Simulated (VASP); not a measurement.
Crystal: Mo2W3.

```
CELL_PARAMETERS angstrom
4.27076 0.00000 0.00000
-2.13538 3.69858 0.00000
0.00000 0.00000 5.24434
ATOMIC_POSITIONS crystal
Mo 0.66667 0.33333 0.50000
Mo 0.33333 0.66667 0.00000
W 0.00000 0.00000 0.74540
W 0.00000 0.00000 0.25460
W 0.66667 0.33333 0.00000
```

The cell was generated, and may not be a known phase.

```yaml
Program: VASP 6.6.1
Task: relaxation of cell and atoms
Functional: PBE
Potentials_or_basis: VASP PAW PBE potentials, release 64 (Mo_sv, W_sv)
Cutoff: 500 eV
k_mesh: 4 × 4 × 3
Occupations: gaussian, width 0.2 eV
Spin: no spin polarisation
```

At the start: pressure 22.6 GPa; volume 16.57 Å³/atom.

Problem. How do energy, volume and symmetry change on relaxing?

Solution. Over 8 steps the energy falls by 154.1 meV/atom and the volume is 18.09 Å³/atom (+9.2 %); space group P-6m2 (No. 187, to 0.1 Å) before and after.

Step by step:
```csv
step,energy change (eV),largest force (eV/Å),pressure (GPa),volume (Å³)
1,0.0000,1.7779,22.56,82.84
2,2.0755,0.7712,-30.71,113.77
3,-0.6640,0.2395,-4.16,91.94
4,-0.6693,0.3231,-2.58,91.24
5,-0.7228,1.1707,2.20,89.73
6,-0.7542,0.5512,0.22,90.29
7,-0.7698,0.1164,0.10,90.41
8,-0.7706,0.0065,0.10,90.44
```

Final structure:
```
CELL_PARAMETERS angstrom
4.51014 0.00000 0.00000
-2.25507 3.90590 0.00000
0.00000 0.00000 5.13404
ATOMIC_POSITIONS crystal
Mo 0.66667 0.33333 0.50000
Mo 0.33333 0.66667 0.00000
W 0.00000 0.00000 0.74261
W 0.00000 0.00000 0.25739
W 0.66667 0.33333 0.00000
```

Caveat: the k points lie up to 0.41 Å⁻¹ apart in the final cell.

The PBE cell relaxation behind this (5 atoms in its input) took 4.6 min of wall time on one MPI rank of Intel Xeon (Emerald Rapids). The command was `mpirun -np 1 vasp_std > vasp.out`. The host was shared with other jobs, which can slow a run.
